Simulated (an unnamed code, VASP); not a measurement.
**Pb: VASP beside the unnamed code**

```
Pb
1.0
     4.31320    2.49023    7.76256
    -4.31320    2.49023    7.76256
     0.00000   -4.98046    7.76256
Pb
12
Direct
  0.02115 0.64660 0.02115
  0.02115 0.02115 0.64660
  0.64660 0.02115 0.02115
  0.97885 0.35340 0.97885
  0.35340 0.97885 0.97885
  0.97885 0.97885 0.35340
  0.23028 0.61665 0.23028
  0.23028 0.23028 0.61665
  0.61665 0.23028 0.23028
  0.76972 0.38335 0.76972
  0.38335 0.76972 0.76972
  0.76972 0.76972 0.38335
```

Alike in both runs: functional PBEsol; k mesh 3 × 3 × 3; occupations gaussian, width 0.1 eV; no spin polarisation.

The unnamed code relaxed the structure, and its values are those at the end. VASP's run is a single point on that final structure, the one shown.

|  | VASP | unnamed code |
| --- | --- | --- |
| version | VASP 6.6.1 | unnamed code |
| potentials or method | VASP PAW PBE potentials, release 64 (Pb_d) | scalar-relativistic, plane waves, PAW |
| plane-wave cutoff (eV) | 520 | 420 |
| valence electrons in the cell | 168 | 168 |

|  | VASP | unnamed code | unnamed code less VASP |
| --- | --- | --- | --- |
| gap on the k mesh at the Fermi level (eV) | none | none | - |
| pressure (GPa) | 0.0 | 0.0 | +0.06 |
| rms of the force components (eV/Å) | 0.006 | 0.006 | -0.0002 |

VASP's potentials were made for PBE, not for PBEsol. A gap of «none» marks a metal or a gap that the smearing closes. With one functional, cell and mesh, what is left measures potentials, basis and numerics.

Neither program's run includes spin-orbit coupling.
